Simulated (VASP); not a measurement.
A run of VASP 6.6.1 is set up as follows.

File POSCAR:

```
SiRu
1.0
    3.1221514575      0.0000000000      0.0000000000
    0.0000000000      3.1221514575      0.0000000000
    0.0000000000      0.0000000000      3.1221514575
Si Ru
1 1
Direct
    0.5000000000      0.5000000000      0.5000000000
    0.0000000000      0.0000000000      0.0000000000
```

Contents of INCAR.step1:

```
SYSTEM = SiRu
PREC = Accurate
ENCUT = 550
ISMEAR = 0
SIGMA = 0.1
LREAL = .False.
LASPH = .True.
NELM = 120
NBANDS = 16
GGA = PE
ALGO = Normal
EDIFF = 1E-5
LWAVE = .True.
LCHARG = .False.
GGA_COMPAT = .False.
```

INCAR.step2

```
SYSTEM = SiRu
PREC = Accurate
ENCUT = 550
EDIFF = 1E-6
ISMEAR = 0
SIGMA = 0.1
LREAL = .False.
LASPH = .True.
NELM = 120
ALGO = Normal
ISIF = 2
LWAVE = .False.
LCHARG = .False.
METAGGA = R2SCAN
LMIXTAU = .True.
NBANDS = 16
ISTART = 1
GGA_COMPAT = .False.
```

KPOINTS

```
Automatic mesh
0
Gamma
  14 14 14
  0 0 0
```

Potentials or basis: VASP PAW PBE potentials, release 64 (Si, Ru_pv).

Run with:

```console
$ cat potpaw_PBE.64/Si/POTCAR potpaw_PBE.64/Ru_pv/POTCAR > POTCAR
$ cp INCAR.step1 INCAR
$ mpirun -np 1 vasp_std > vasp.out
$ cp INCAR.step2 INCAR
$ mpirun -np 1 vasp_std > vasp.out
```

Estimate the band gap on the k mesh.

zero (band 9 reaches 10.74 eV, above the bottom of band 10 at 9.60 eV).

Predict the pressure.

-34.9 GPa.

Caveat: the cell differs from its parent crystal (Rh replaced by Ru, lengths x 1.009, strained); the PAW data sets were made with another functional, which shifts forces and pressure a little.

Timing: the r2SCAN single point behind this (2 atoms in its input) needed 41 s (wall time) on one MPI rank of Intel Xeon 6975P-C (Granite Rapids). The host was shared with other jobs.
